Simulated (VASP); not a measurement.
# Si2P (P4/mmm) in VASP: notebook

Runs on Si2P. Level: PBE. Tasks: single point.

All numbers are computed with VASP 6.6.1; they aren't measurements. Logs are shortened: lines on timing, memory, paths and dates and some standing lists are left out, and cuts for length are marked.

**1. The cell of the first run**

It takes space group P4/mmm (No. 123, tetragonal). Conventional cell: a = 3.150 Å, b = 3.150 Å, c = 4.954 Å, α = 90.00°, β = 90.00°, γ = 90.00°. Within 3.2 Å of Si (site symmetry 4mm) lie 6 Si at 2.39 to 3.15 Å and 4 P at 2.57 Å. Within 3.4 Å of P (site symmetry 4/mmm) lie 8 Si at 2.57 Å and 4 P at 3.15 Å.

The cell was generated, and may not be a known phase.

**2. Single point, PBE**

INCAR

```
SYSTEM = Si2P
PREC = Accurate
ENCUT = 520
EDIFF = 1E-7
ISMEAR = 0
SIGMA = 0.1
LREAL = .False.
LASPH = .True.
NELM = 80
ALGO = Normal
ISIF = 2
LWAVE = .False.
LCHARG = .False.
GGA = PE
NBANDS = 14
```

KPOINTS

```
Automatic mesh
0
Gamma
  6 6 4
  0 0 0
```

POSCAR

```
Si2P
1.0
    3.1500386375      0.0000000000      0.0000000000
    0.0000000000      3.1500386375      0.0000000000
    0.0000000000      0.0000000000      4.9537113655
Si P
2 1
Direct
    0.0000000000      0.0000000000      0.7415145862
    0.0000000000      0.0000000000      0.2584854138
    0.5000000000      0.5000000000      0.0000000000
```

Potentials or basis: VASP PAW PBE potentials, release 64 (Si, P).

The run is started by

```
cat potpaw_PBE.64/Si/POTCAR potpaw_PBE.64/P/POTCAR > POTCAR
mpirun -np 1 vasp_std > vasp.out
```

OUTCAR:

```text
SYSTEM = Si2P
   PREC = Accurate
   ENCUT = 520
   EDIFF = 1E-7
   ISMEAR = 0
   LREAL = .False.
   LASPH = .True.
   NELM = 80
   ISIF = 2
   GGA = PE

 ion  position               nearest neighbor table
   1  0.000  0.000  0.742-   2 2.39   2 2.56   3 2.57   3 2.57   3 2.57   3 2.57
   2  0.000  0.000  0.258-   1 2.39   1 2.56   3 2.57   3 2.57   3 2.57   3 2.57
   3  0.500  0.500  0.000-   1 2.57   2 2.57   1 2.57   2 2.57   1 2.57   2 2.57   1 2.57   2 2.57

  LATTYP: Found a simple tetragonal cell.
 ALAT       =     3.1500386375
 C/A-ratio  =     1.5725874935

  Lattice vectors:

 A1 = (   3.1500386375,   0.0000000000,   0.0000000000)
 A2 = (   0.0000000000,   3.1500386375,   0.0000000000)
 A3 = (   0.0000000000,   0.0000000000,   4.9537113655)

Analysis of symmetry for initial positions (statically):
=====================================================================
 Subroutine PRICEL returns:
 Original cell was already a primitive cell.

 Routine SETGRP: Setting up the symmetry group for a
 simple tetragonal supercell.

 Subroutine GETGRP returns: Found 16 space group operations
 (whereof 16 operations were pure point group operations)
 out of a pool of 16 trial point group operations.

The static configuration has the point symmetry D_4h.

Analysis of symmetry for dynamics (positions and initial velocities):
=====================================================================
 Subroutine PRICEL returns:
 Original cell was already a primitive cell.

 Routine SETGRP: Setting up the symmetry group for a
 simple tetragonal supercell.

 Subroutine GETGRP returns: Found 16 space group operations
 (whereof 16 operations were pure point group operations)
 out of a pool of 16 trial point group operations.

The dynamic configuration has the point symmetry D_4h.

 Subroutine INISYM returns: Found 16 space group operations
 (whereof 16 operations are pure point group operations),
 and found     1 'primitive' translations

----------------------------------------------------------------------------------------

                                     Primitive cell

  volume of cell :      49.1544

  direct lattice vectors                    reciprocal lattice vectors
     3.150038637  0.000000000  0.000000000     0.317456424  0.000000000  0.000000000
     0.000000000  3.150038637  0.000000000     0.000000000  0.317456424  0.000000000
     0.000000000  0.000000000  4.953711366     0.000000000  0.000000000  0.201868847

  length of vectors
     3.150038637  3.150038637  4.953711366     0.317456424  0.317456424  0.201868847
[... 97 lines left out ...]
   EFERMI =   0.00;   METHOD = LEGACY
   ISMEAR =     0;   SIGMA  =   0.10  broadening in eV -4-tet -1-fermi 0-gaus
   EFERMI_NEDOS =   21; number of points for ismear=-14 and -15
   IALGO  =     38    algorithm
   IMIX   =      4    mixing-type and parameters
     AMIX     =   0.40;   BMIX     =  1.00
     AMIX_MAG =   1.60;   BMIX_MAG =  1.00
  volume/ion in A,a.u.               =      16.38       110.57
  Fermi-wavevector in a.u.,A,eV,Ry     =   1.050836  1.985793 15.024332  1.104257
  Thomas-Fermi vector in A             =   2.185856
   LORBIT       =      0    0 simple, 1 ext, 2 COOP (PROOUT), +10 PAW based schemes
   GGA     = PE    functional components
   LHFCALC =     F    Hartree Fock is set to
   AEXX    =    0.0000 exact exchange contribution
   IVDW    =     0    specifies the selected vdW correction
   LEPSILON=     F    determine dielectric tensor
   LRPA    =     F    only Hartree local field effects (RPA)
 non-spin polarized calculation
 Gauss-broadening in eV      SIGMA  =   0.10
  energy-cutoff  :      520.00
  volume of cell :       49.15
 maximum number of plane-waves:      1354
 NGX is ok and might be reduce to    24

 number of electron      13.0000000 magnetization

 Free energy of the ion-electron system (eV)
  ---------------------------------------------------
  ext. energy  EPLUGINS =         0.00000000
  ---------------------------------------------------
  free energy    TOTEN  =       -14.58274067 eV

  energy without entropy =      -14.57440483  energy(sigma->0) =      -14.57857275

 E-fermi :   8.4631     XC(G=0): -10.5608

 val. band max:        8.4457574204   @ k =   0.1667   0.1667   0.2500
 cond. band min:       8.5251303696   @ k =   0.3333   0.0000   0.5000
 fundamental gap:      0.0793729492
 Fermi energy:         8.4630985288

 k-point     1 :       0.0000    0.0000    0.0000
  band No.  band energies     occupation
      1      -6.7380      2.00000
      2       0.1284      2.00000
      3       0.7696      2.00000
      4       6.1575      2.00000
      5       6.1575      2.00000
      6       7.6038      2.00000
      7      10.6447      0.00000
      8      12.6309      0.00000
      9      12.7063      0.00000
     10      12.7063      0.00000
     11      13.9278      0.00000
     12      13.9278      0.00000
     13      14.7078      0.00000
     14      16.4361      0.00000
[... 377 lines left out ...]
      1      -3.4668      2.00000
      2      -2.2201      2.00000
      3       0.0115      2.00000
      4       2.2486      2.00000
      5       8.7303      0.00016
      6       9.4212      0.00000
      7      10.6767      0.00000
      8      10.7994      0.00000
      9      11.1281      0.00000
     10      11.2163      0.00000
     11      12.2237      0.00000
     12      12.5961      0.00000
     13      14.3396      0.00000
     14      16.3241      0.00000

 [... further k-points ...]

------------------------ aborting loop because EDIFF is reached ----------------------------------------

  FORCE on cell =-STRESS in cart. coord.  units (eV):
  Direction    XX          YY          ZZ          XY          YZ          ZX
  --------------------------------------------------------------------------------------
  -------------------------------------------------------------------------------------
  Total       -0.0418443     -0.0418443     -0.0682402      0.0000000     -0.0000000      0.0000000
  in kB       -1.3639053     -1.3639053     -2.2242737      0.0000000     -0.0000000      0.0000000
  external PRESSURE =      -1.6506947 kB  Pullay stress =       0.0000000 kB

 VOLUME and BASIS-vectors are now :
 -----------------------------------------------------------------------------
  energy-cutoff  :      520.00
  volume of cell :       49.15
      direct lattice vectors                 reciprocal lattice vectors
     3.150038637  0.000000000  0.000000000     0.317456424  0.000000000  0.000000000
     0.000000000  3.150038637  0.000000000     0.000000000  0.317456424  0.000000000
     0.000000000  0.000000000  4.953711366     0.000000000  0.000000000  0.201868847

 POSITION                                       TOTAL-FORCE (eV/Angst)
 -----------------------------------------------------------------------------------
      0.00000      0.00000      3.67325        -0.000000     -0.000000      0.007279
      0.00000      0.00000      1.28046         0.000000      0.000000     -0.007279
      1.57502      1.57502      0.00000        -0.000000     -0.000000      0.000000
 -----------------------------------------------------------------------------------
    total drift:                               -0.000000     -0.000000     -0.000000

  FREE ENERGIE OF THE ION-ELECTRON SYSTEM (eV)
  ---------------------------------------------------
  free  energy   TOTEN  =       -14.5827406701 eV

  energy  without entropy=      -14.5744048293  energy(sigma->0) =      -14.57857275
```

OSZICAR:

```text
N       E                     dE             d eps       ncg     rms          rms(c)
DAV:   1     0.224804004497E+02    0.22480E+02   -0.50085E+03   840   0.747E+02
DAV:   2    -0.132150154272E+02   -0.35695E+02   -0.32673E+02  1112   0.118E+02
DAV:   3    -0.146737688715E+02   -0.14588E+01   -0.14389E+01  1068   0.218E+01
DAV:   4    -0.146864663930E+02   -0.12698E-01   -0.12694E-01  1034   0.257E+00
DAV:   5    -0.146866212409E+02   -0.15485E-03   -0.15484E-03  1132   0.267E-01    0.613E+00
DAV:   6    -0.146003714962E+02    0.86250E-01   -0.20524E-01  1026   0.194E+00    0.362E+00
DAV:   7    -0.145841387560E+02    0.16233E-01   -0.24978E-02   990   0.898E-01    0.112E+00
DAV:   8    -0.145827375977E+02    0.14012E-02   -0.54629E-03  1062   0.409E-01    0.151E-01
DAV:   9    -0.145827157167E+02    0.21881E-04   -0.57441E-04  1038   0.136E-01    0.590E-02
DAV:  10    -0.145827403350E+02   -0.24618E-04   -0.80502E-05  1038   0.522E-02    0.182E-02
DAV:  11    -0.145827404631E+02   -0.12816E-06   -0.15789E-05  1068   0.212E-02    0.502E-03
DAV:  12    -0.145827406614E+02   -0.19826E-06   -0.15178E-06  1098   0.724E-03    0.255E-03
DAV:  13    -0.145827406701E+02   -0.87496E-08   -0.19848E-07   974   0.243E-03
   1 F= -.14582741E+02 E0= -.14578573E+02  d E =-.833584E-02
```

It took 11 s on 1 thread of AMD EPYC 7R13, shared host; peak memory 0.16 GiB.

What came out:

- Free energy: -14.5827 eV
- Pressure: -0.2 GPa
- Largest force: 0.007 eV/Å
- Band gap on the k mesh: zero (an odd number of electrons rules out a gap without spin polarisation)

Forces on the atoms (eV/Å):
```
Si   0.000  0.000  0.007
Si   0.000  0.000 -0.007
P    0.000  0.000  0.000
```

Caveat: an odd number of electrons without spin polarisation forces a metal; a magnetic or distorted state may lie lower.

**3. Single point, PBE**

This run uses another cell than the first one, of 19.98 Å³/atom.

INCAR

```
PREC = Accurate ; ENCUT = 520
EDIFF = 1E-7 ; ISMEAR = 0
SIGMA = 0.1 ; LREAL = False
LASPH = True ; NELM = 60
ALGO = Normal ; ISIF = 2
LWAVE = False ; LCHARG = False
GGA = PE ; NBANDS = 14
```

KPOINTS

```
regular mesh
0
Gamma
  6 6 4
```

POSCAR

```
Si2P
1.0
    3.4983796000      0.0000000000      0.0000000000
    0.0000000000      3.4983796000      0.0000000000
    0.0000000000      0.0000000000      4.8968876900
Si P
2 1
Direct
    0.0000000000      0.0000000000      0.7570443100
    0.0000000000      0.0000000000      0.2429556900
    0.5000000000      0.5000000000      0.0000000000
```

Potentials or basis: VASP PAW PBE potentials, release 64 (Si, P).

The run is started by

```
cat potpaw_PBE.64/Si/POTCAR potpaw_PBE.64/P/POTCAR > POTCAR
mpirun -np 1 vasp_std > vasp.out
```

OUTCAR:

```text
PREC = Accurate
   ENCUT = 520
   EDIFF = 1E-7
   ISMEAR = 0
   LREAL = False
   LASPH = True
   NELM = 60
   ISIF = 2
   GGA = PE

 ion  position               nearest neighbor table
   1  0.000  0.000  0.757-   2 2.38   2 2.52   3 2.74   3 2.74   3 2.74   3 2.74
   2  0.000  0.000  0.243-   1 2.38   1 2.52   3 2.74   3 2.74   3 2.74   3 2.74
   3  0.500  0.500  0.000-   1 2.74   2 2.74   1 2.74   2 2.74   1 2.74   2 2.74   1 2.74   2 2.74

  LATTYP: Found a simple tetragonal cell.
 ALAT       =     3.4983796000
 C/A-ratio  =     1.3997588169

  Lattice vectors:

 A1 = (   3.4983796000,   0.0000000000,   0.0000000000)
 A2 = (   0.0000000000,   3.4983796000,   0.0000000000)
 A3 = (   0.0000000000,   0.0000000000,   4.8968876900)

Analysis of symmetry for initial positions (statically):
=====================================================================
 Subroutine PRICEL returns:
 Original cell was already a primitive cell.

 Routine SETGRP: Setting up the symmetry group for a
 simple tetragonal supercell.

 Subroutine GETGRP returns: Found 16 space group operations
 (whereof 16 operations were pure point group operations)
 out of a pool of 16 trial point group operations.

The static configuration has the point symmetry D_4h.

Analysis of symmetry for dynamics (positions and initial velocities):
=====================================================================
 Subroutine PRICEL returns:
 Original cell was already a primitive cell.

 Routine SETGRP: Setting up the symmetry group for a
 simple tetragonal supercell.

 Subroutine GETGRP returns: Found 16 space group operations
 (whereof 16 operations were pure point group operations)
 out of a pool of 16 trial point group operations.

The dynamic configuration has the point symmetry D_4h.

 Subroutine INISYM returns: Found 16 space group operations
 (whereof 16 operations are pure point group operations),
 and found     1 'primitive' translations

----------------------------------------------------------------------------------------

                                     Primitive cell
[... 127 lines left out ...]
  volume of cell :       59.93
 maximum number of plane-waves:      1658
 NGX is ok and might be reduce to    28

 number of electron      13.0000000 magnetization

 Free energy of the ion-electron system (eV)
  ---------------------------------------------------
  ext. energy  EPLUGINS =         0.00000000
  ---------------------------------------------------
  free energy    TOTEN  =       -14.29099795 eV

  energy without entropy =      -14.28517317  energy(sigma->0) =      -14.28808556

 E-fermi :   6.0841     XC(G=0):  -9.6958

 val. band max:        6.0747127878   @ k =   0.3333   0.1667   0.5000
 cond. band min:       6.1191501801   @ k =   0.5000   0.3333   0.5000
 fundamental gap:      0.0444373923
 Fermi energy:         6.0841484086

 k-point     1 :       0.0000    0.0000    0.0000
  band No.  band energies     occupation
      1      -7.2909      2.00000
      2      -0.4438      2.00000
      3      -0.2588      2.00000
      4       3.2424      2.00000
      5       3.5671      2.00000
      6       3.5671      2.00000
      7       8.7002      0.00000
      8       8.9477      0.00000
      9      10.0151      0.00000
     10      10.0151      0.00000
     11      10.7020      0.00000
     12      10.7020      0.00000
     13      12.4037      0.00000
     14      14.6114      0.00000
[... 377 lines left out ...]
      1      -4.6657      2.00000
      2      -3.5970      2.00000
      3      -1.5694      2.00000
      4       1.4508      2.00000
      5       5.8350      1.99957
      6       7.2980      0.00000
      7       7.8022      0.00000
      8       7.9303      0.00000
      9       8.5502      0.00000
     10       8.8373      0.00000
     11       9.0892      0.00000
     12       9.3273      0.00000
     13      12.9998      0.00000
     14      13.5774      0.00000

 [... further k-points ...]

------------------------ aborting loop because EDIFF is reached ----------------------------------------

  FORCE on cell =-STRESS in cart. coord.  units (eV):
  Direction    XX          YY          ZZ          XY          YZ          ZX
  --------------------------------------------------------------------------------------
  -------------------------------------------------------------------------------------
  Total       -3.4178573     -3.4178573     -0.8658828      0.0000000      0.0000000      0.0000000
  in kB      -91.3714470    -91.3714470    -23.1481175      0.0000000      0.0000000      0.0000000
  external PRESSURE =     -68.6303372 kB  Pullay stress =       0.0000000 kB

 VOLUME and BASIS-vectors are now :
 -----------------------------------------------------------------------------
  energy-cutoff  :      520.00
  volume of cell :       59.93
      direct lattice vectors                 reciprocal lattice vectors
     3.498379600  0.000000000  0.000000000     0.285846625  0.000000000  0.000000000
     0.000000000  3.498379600  0.000000000     0.000000000  0.285846625  0.000000000
     0.000000000  0.000000000  4.896887690     0.000000000  0.000000000  0.204211341

 POSITION                                       TOTAL-FORCE (eV/Angst)
 -----------------------------------------------------------------------------------
      0.00000      0.00000      3.70716        -0.000000      0.000000      0.141881
      0.00000      0.00000      1.18973         0.000000     -0.000000     -0.141881
      1.74919      1.74919      0.00000        -0.000000      0.000000      0.000000
 -----------------------------------------------------------------------------------
    total drift:                               -0.000000      0.000000     -0.000000

  FREE ENERGIE OF THE ION-ELECTRON SYSTEM (eV)
  ---------------------------------------------------
  free  energy   TOTEN  =       -14.2909979481 eV

  energy  without entropy=      -14.2851731693  energy(sigma->0) =      -14.28808556
```

stdout:

```text
POSCAR found type information on POSCAR SiP
 POSCAR found :  2 types and       3 ions
 scaLAPACK will be used
 LDA part: xc-table for (Slater+PW92), standard interpolation
 POSCAR, INCAR and KPOINTS ok, starting setup
 FFT: planning ... GRIDC
 FFT: planning ... GRID_SOFT
 FFT: planning ... GRID
 WAVECAR not read
 entering main loop
```

It took 14 s on 1 thread of AMD EPYC 7R13, shared host; peak memory 0.17 GiB.

What came out:

| Property | Result |
| --- | --- |
| Free energy | -14.2910 eV |
| Pressure | -6.9 GPa |
| Largest force | 0.142 eV/Å |
| Band gap on the k mesh | zero (an odd number of electrons rules out a gap without spin polarisation) |

Forces in eV/Å, atoms in the order of the input:
```
Si   0.000  0.000  0.142
Si   0.000  0.000 -0.142
P    0.000  0.000  0.000
```

Levels at points of the mesh, in eV from the Fermi level:
```csv
k point,band 2,band 3,band 4,band 5,band 6,band 7,band 8,band 9,band 10,band 11
"(0.00, 0.00, 0.00)",-6.53,-6.34,-2.84,-2.52,-2.52,2.62,2.86,3.93,3.93,4.62
"(0.50, 0.00, 0.00)",-10.40,-4.40,-3.87,-3.26,-0.73,-0.33,0.55,1.64,3.62,5.32
"(0.50, 0.50, 0.00)",-8.65,-6.09,-6.09,-3.20,-2.09,-1.25,0.32,0.32,1.93,1.93
"(0.00, 0.00, 0.50)",-9.21,-3.69,-2.26,-2.26,-1.14,1.42,1.84,1.84,3.14,5.03
"(0.50, 0.00, 0.50)",-9.68,-7.65,-4.63,-0.25,1.21,1.72,1.85,2.47,2.75,3.01
"(0.50, 0.50, 0.50)",-7.69,-6.46,-5.75,-5.75,-1.96,-1.96,-1.92,3.95,4.33,6.60
```

Caveat: the stress differs along the axes, from -9 to -2 GPa; an odd number of electrons without spin polarisation forces a metal; a magnetic or distorted state may lie lower.

The gap in the log of VASP goes by the Fermi energy; the results here count the filled bands.